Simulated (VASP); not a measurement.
# Ag (Fm-3m) in VASP: notebook

Ag is run at these levels: PBE+D3(BJ); tasks: single point.

All numbers are computed with VASP 6.6.1; they aren't measurements. Logs are shortened: lines on timing, memory, paths and dates and some standing lists are left out, and cuts for length are marked.

## (1) The cell of the first run

It takes space group Fm-3m (No. 225, cubic). The conventional cell has a = 4.135 Å, b = 4.135 Å, c = 4.135 Å, α = 90.00°, β = 90.00°, γ = 90.00°. Within 3.9 Å of Ag (site symmetry m-3m) lie 12 Ag at 2.92 Å.

## (2) Single point, PBE+D3(BJ)

INCAR reads:

```
SYSTEM = Ag
PREC = Accurate ; ENCUT = 500
EDIFF = 1E-6 ; ISMEAR = 0
SIGMA = 0.1 ; LREAL = .FALSE.
LASPH = .TRUE. ; NELM = 120
ALGO = Normal ; ISIF = 2
LWAVE = .FALSE. ; LCHARG = .FALSE.
GGA = PE ; IVDW = 12
NBANDS = 12 ; GGA_COMPAT = .FALSE.
```

KPOINTS reads:

```
regular mesh
0
G
  8 8 8
  0 0 0
```

POSCAR reads:

```
Ag
1.0
    0.0000000000      2.0675000000      2.0675000000
    2.0675000000      0.0000000000      2.0675000000
    2.0675000000      2.0675000000      0.0000000000
Ag
1
Direct
    0.0000000000      0.0000000000      0.0000000000
```

Potentials or basis: VASP PAW PBE potentials, release 64 (Ag).

Launch:

```console
cat potpaw_PBE.64/Ag/POTCAR > POTCAR
mpirun -np 1 vasp_std > vasp.out
```

OUTCAR:

```text
SYSTEM = Ag
   PREC = Accurate
   ENCUT = 500
   EDIFF = 1E-6
   ISMEAR = 0
   LREAL = .FALSE.
   LASPH = .TRUE.
   NELM = 120
   ISIF = 2
   GGA = PE
   IVDW = 12
 IVDW          = 12

 ion  position               nearest neighbor table
   1  0.000  0.000  0.000-

  LATTYP: Found a face centered cubic cell.
 ALAT       =     4.1350000000

  Lattice vectors:

 A1 = (   0.0000000000,   2.0675000000,   2.0675000000)
 A2 = (   2.0675000000,   0.0000000000,   2.0675000000)
 A3 = (   2.0675000000,   2.0675000000,   0.0000000000)

Analysis of symmetry for initial positions (statically):
=====================================================================
 Subroutine PRICEL returns:
 Original cell was already a primitive cell.

 Routine SETGRP: Setting up the symmetry group for a
 face centered cubic supercell.

 Subroutine GETGRP returns: Found 48 space group operations
 (whereof 48 operations were pure point group operations)
 out of a pool of 48 trial point group operations.

The static configuration has the point symmetry O_h .

Analysis of symmetry for dynamics (positions and initial velocities):
=====================================================================
 Subroutine PRICEL returns:
 Original cell was already a primitive cell.

 Routine SETGRP: Setting up the symmetry group for a
 face centered cubic supercell.

 Subroutine GETGRP returns: Found 48 space group operations
 (whereof 48 operations were pure point group operations)
 out of a pool of 48 trial point group operations.

The dynamic configuration has the point symmetry O_h .

 Subroutine INISYM returns: Found 48 space group operations
 (whereof 48 operations are pure point group operations),
 and found     1 'primitive' translations

----------------------------------------------------------------------------------------

                                     Primitive cell

  volume of cell :      17.6753

  direct lattice vectors                    reciprocal lattice vectors
     0.000000000  2.067500000  2.067500000    -0.241837969  0.241837969  0.241837969
     2.067500000  0.000000000  2.067500000     0.241837969 -0.241837969  0.241837969
     2.067500000  2.067500000  0.000000000     0.241837969  0.241837969 -0.241837969

  length of vectors
     2.923886540  2.923886540  2.923886540     0.418875649  0.418875649  0.418875649

  position of ions in fractional coordinates (direct lattice)
     0.000000000  0.000000000  0.000000000

  ion indices of the primitive-cell ions
   primitive index   ion index
                 1           1

----------------------------------------------------------------------------------------

 KPOINTS: regular mesh

Automatic generation of k-mesh.
 Grid dimensions read from file:
 generate k-points for:    8    8    8

 Generating k-lattice:

  Cartesian coordinates                     Fractional coordinates (reciprocal lattice)
    -0.030229746  0.030229746  0.030229746     0.125000000  0.000000000  0.000000000
     0.030229746 -0.030229746  0.030229746     0.000000000  0.125000000  0.000000000
     0.030229746  0.030229746 -0.030229746     0.000000000  0.000000000  0.125000000

  Length of vectors
     0.052359456  0.052359456  0.052359456

  Shift w.r.t. Gamma in fractional coordinates (k-lattice)
     0.000000000  0.000000000  0.000000000

 Subroutine IBZKPT returns following result:
 ===========================================

 Found     29 irreducible k-points:

 Following reciprocal coordinates:
            Coordinates               Weight
  0.000000  0.000000  0.000000      1.000000
  0.125000  0.000000  0.000000      8.000000
  0.250000  0.000000  0.000000      8.000000
  0.375000  0.000000  0.000000      8.000000
  0.500000  0.000000  0.000000      4.000000
  0.125000  0.125000  0.000000      6.000000
[... 16 lines left out ...]
  0.500000  0.250000  0.125000     48.000000
 -0.375000  0.250000  0.125000     24.000000
 [... further k-points ...]
   k-points           NKPTS =     29   k-points in BZ     NKDIM =     29   number of bands    NBANDS=     12
   number of dos      NEDOS =    301   number of ions     NIONS =      1
   total plane-waves  NPLWV =  13824
   dimension x,y,z NGX =    24 NGY =   24 NGZ =   24
   dimension x,y,z NGXF=    48 NGYF=   48 NGZF=   48
   ions per type =               1
   NGX,Y,Z   is equivalent  to a cutoff of  13.65, 13.65, 13.65 a.u.
   NGXF,Y,Z  is equivalent  to a cutoff of  27.29, 27.29, 27.29 a.u.
 SYSTEM =  Ag
   PREC   = accura    normal or accurate (medium, high low for compatibility)
   ISTART =      0    job   : 0-new  1-cont  2-samecut
   ICHARG =      2    charge: 1-file 2-atom 10-const
   ISPIN  =      1    spin polarized calculation?
   LNONCOLLINEAR =      F non collinear calculations
   LSORBIT =      F    spin-orbit coupling
   LASPH  =      T    aspherical Exc in radial PAW
   ENCUT  =  500.0 eV  36.75 Ry    6.06 a.u.   5.33  5.33  5.33*2*pi/ulx,y,z
   NELM   =    120;   NELMIN=  2; NELMDL= -5     # of ELM steps
   EDIFF  = 0.1E-05   stopping-criterion for ELM
   LREAL  =      F    real-space projection
   EDIFFG = 0.1E-04   stopping-criterion for IOM
   NSW    =      0    number of steps for IOM
   IBRION =     -1    ionic relax: 0-MD 1-quasi-New 2-CG
   NFREE  =      0    steps in history (QN), initial steepest desc. (CG)
   ISIF   =      2    stress and relaxation
   ISYM   =      2    0-nonsym 1-usesym 2-fastsym
   POTIM  = 0.5000    time-step for ionic-motion
   TEBEG  =    0.0;   TEEND  =   0.0 temperature during run
   PSTRESS=    0.0 pullay stress
   NELECT =      11.0000    total number of electrons
   NUPDOWN=      -1.0000    fix difference up-down
   EMIN   =  10.00;   EMAX   =-10.00  energy-range for DOS
   EFERMI =   0.00;   METHOD = LEGACY
   ISMEAR =     0;   SIGMA  =   0.10  broadening in eV -4-tet -1-fermi 0-gaus
   EFERMI_NEDOS =   21; number of points for ismear=-14 and -15
   IALGO  =     38    algorithm
   IMIX   =      4    mixing-type and parameters
     AMIX     =   0.40;   BMIX     =  1.00
     AMIX_MAG =   1.60;   BMIX_MAG =  1.00
  volume/ion in A,a.u.               =      17.68       119.28
  Fermi-wavevector in a.u.,A,eV,Ry     =   1.397709  2.641288 26.580226  1.953591
  Thomas-Fermi vector in A             =   2.520939
   LORBIT       =      0    0 simple, 1 ext, 2 COOP (PROOUT), +10 PAW based schemes
   GGA     = PE    functional components
   LHFCALC =     F    Hartree Fock is set to
   AEXX    =    0.0000 exact exchange contribution
   IVDW    =    12    specifies the selected vdW correction
   LEPSILON=     F    determine dielectric tensor
   LRPA    =     F    only Hartree local field effects (RPA)
 non-spin polarized calculation
 Gauss-broadening in eV      SIGMA  =   0.10
  energy-cutoff  :      500.00
  volume of cell :       17.68
 maximum number of plane-waves:       464
 NGX is ok and might be reduce to    24

 number of electron      10.9999999 magnetization

 Free energy of the ion-electron system (eV)
  ---------------------------------------------------
  ext. energy  EPLUGINS =         0.00000000
  ---------------------------------------------------
  free energy    TOTEN  =        -2.69055703 eV

  energy without entropy =       -2.68744681  energy(sigma->0) =       -2.68900192

 E-fermi :   7.7306     XC(G=0): -11.9948

 val. band max:        7.6534945943   @ k =   0.5000   0.2500   0.1250
 cond. band min:       8.1469130320   @ k =   0.5000   0.3750   0.1250
 fundamental gap:      0.4934184376
 Fermi energy:         7.7306485913

 k-point     1 :       0.0000    0.0000    0.0000
  band No.  band energies     occupation
      1       0.4336      2.00000
      2       3.2678      2.00000
      3       3.2678      2.00000
      4       3.2678      2.00000
      5       4.2383      2.00000
      6       4.2383      2.00000
      7      23.8830      0.00000
      8      27.2477      0.00000
      9      27.2477      0.00000
     10      27.2477      0.00000
     11      31.9665      0.00000
     12      32.8859      0.00000

 k-point     2 :       0.1250    0.0000    0.0000
  band No.  band energies     occupation
      1       0.8913      2.00000
      2       3.1872      2.00000
      3       3.3791      2.00000
      4       3.3791      2.00000
      5       4.2068      2.00000
      6       4.2068      2.00000
      7      23.2653      0.00000
      8      24.8976      0.00000
      9      27.3534      0.00000
     10      27.3534      0.00000
     11      30.9647      0.00000
     12      32.3192      0.00000

 k-point     3 :       0.2500    0.0000    0.0000
  band No.  band energies     occupation
      1       1.7730      2.00000
      2       3.4569      2.00000
      3       3.4569      2.00000
      4       3.5199      2.00000
      5       4.3569      2.00000
      6       4.3570      2.00000
      7      18.8130      0.00000
      8      24.4185      0.00000
      9      27.1302      0.00000
     10      27.1302      0.00000
     11      30.4582      0.00000
     12      30.8577      0.00000
[... 286 lines left out ...]
 k-point    23 :       0.5000    0.2500    0.1250
  band No.  band energies     occupation
      1       2.4514      2.00000
      2       2.9876      2.00000
      3       3.3125      2.00000
      4       4.0045      2.00000
      5       4.7181      2.00000
      6       7.6535      1.72478
      7      15.1027      0.00000
      8      19.4475      0.00000
      9      21.7431      0.00000
     10      26.7050      0.00000
     11      30.1143      0.00000
     12      33.3926      0.00000

 k-point    24 :      -0.3750    0.2500    0.1250
  band No.  band energies     occupation
      1       2.3975      2.00000
      2       2.8508      2.00000
      3       3.6896      2.00000
      4       3.8359      2.00000
      5       4.9155      2.00000
      6      10.1970      0.00000
      7      11.7184      0.00000
      8      20.0445      0.00000
      9      20.2750      0.00000
     10      26.1443      0.00000
     11      30.7470      0.00000
     12      34.8068      0.00000

 [... further k-points ...]

------------------------ aborting loop because EDIFF is reached ----------------------------------------

 Edisp (eV)   -0.56745

 E8    (eV) :    -0.2479

  FORCE on cell =-STRESS in cart. coord.  units (eV):
  Direction    XX          YY          ZZ          XY          YZ          ZX
  --------------------------------------------------------------------------------------
  -------------------------------------------------------------------------------------
  Total      -0.44205    -0.44205    -0.44205     0.00000    -0.00000     0.00000
  in kB     -40.06922   -40.06922   -40.06922     0.00000    -0.00000     0.00000
  external pressure =      -40.07 kB  Pullay stress =        0.00 kB

 VOLUME and BASIS-vectors are now :
 -----------------------------------------------------------------------------
  energy-cutoff  :      500.00
  volume of cell :       17.68
      direct lattice vectors                 reciprocal lattice vectors
     0.000000000  2.067500000  2.067500000    -0.241837969  0.241837969  0.241837969
     2.067500000  0.000000000  2.067500000     0.241837969 -0.241837969  0.241837969
     2.067500000  2.067500000  0.000000000     0.241837969  0.241837969 -0.241837969

 POSITION                                       TOTAL-FORCE (eV/Angst)
 -----------------------------------------------------------------------------------
      0.00000      0.00000      0.00000         0.000000      0.000000      0.000000
 -----------------------------------------------------------------------------------
    total drift:                               -0.000000     -0.000000     -0.000000

  FREE ENERGIE OF THE ION-ELECTRON SYSTEM (eV)
  ---------------------------------------------------
  free  energy   TOTEN  =        -3.2580029652 eV

  energy  without entropy=       -3.2548927375  energy(sigma->0) =       -3.25644785
```

Run time: 4.9 s. Hardware: 1 thread of Intel Xeon 8481C, shared host; peak memory 0.15 GiB.

Results:

| Property | Result |
| --- | --- |
| Free energy | -3.2580 eV |
| Pressure | -4.0 GPa |
| Band gap on the k mesh | zero (an odd number of electrons rules out a gap without spin polarisation) |
| Dispersion energy per atom | -0.567 eV |

Levels at points of the mesh, in eV from the Fermi level:
```csv
k point,band 4,band 5,band 6,band 7,band 8,band 9
"(0.00, 0.00, 0.00)",-4.46,-3.49,-3.49,16.15,19.52,19.52
"(0.50, 0.00, 0.00)",-2.75,-2.75,-0.09,3.62,15.38,17.71
"(0.50, 0.50, 0.00)",-2.55,-2.55,1.85,6.68,10.69,10.69
```

Caveat: the cell stands under tension.

## (3) Single point, PBE+D3(BJ)

This run uses another cell than the first one, of 16.89 Å³/atom.

INCAR reads:

```
SYSTEM = Ag
ALGO = Normal ; EDIFF = 1E-6
ENCUT = 500 ; GGA = PE
GGA_COMPAT = .FALSE. ; ISIF = 2
ISMEAR = 0 ; IVDW = 12
LASPH = .TRUE. ; LCHARG = .TRUE.
LELF = .TRUE. ; LREAL = .FALSE.
LVHAR = .TRUE. ; LWAVE = .FALSE.
NBANDS = 12 ; NELM = 120
PREC = Accurate ; SIGMA = 0.1
```

KPOINTS reads:

```
k-points
0
G
  18 18 18
  0 0 0
```

POSCAR reads:

```
Ag
1.0
    0.0000000000      2.0365982457      2.0365982457
    2.0365982457      0.0000000000      2.0365982457
    2.0365982457      2.0365982457      0.0000000000
Ag
1
Direct
    0.0000000000      0.0000000000      0.0000000000
```

Potentials or basis: VASP PAW PBE potentials, release 64 (Ag).

Launch:

```console
cat potpaw_PBE.64/Ag/POTCAR > POTCAR
mpirun -np 1 vasp_std > vasp.out
```

Run time: 18 s. Hardware: 1 thread of Intel Xeon 8481C, shared host; peak memory 0.17 GiB.

It converged, with:

- Free energy: -3.2997 eV
- Pressure: -0.1 GPa
- Band gap on the k mesh: zero (an odd number of electrons rules out a gap without spin polarisation)
- Dispersion energy per atom: -0.595 eV

Levels at points of the mesh, in eV from the Fermi level:
```
           k point  band 2  band 3  band 4  band 5  band 6  band 7  band 8  band 9  band 10  band 11
(0.00, 0.00, 0.00)   -4.81   -4.81   -4.81   -3.76   -3.76   16.07   19.71   19.71    19.71    24.53
(0.50, 0.00, 0.00)   -4.83   -4.83   -2.95   -2.95   -0.40    3.68   15.31   18.00    18.00    23.02
(0.50, 0.50, 0.00)   -6.33   -2.98   -2.74   -2.74    1.63    6.84   10.74   10.74    17.32    17.40
```

The gap in the log of VASP goes by the Fermi energy; the results here count the filled bands.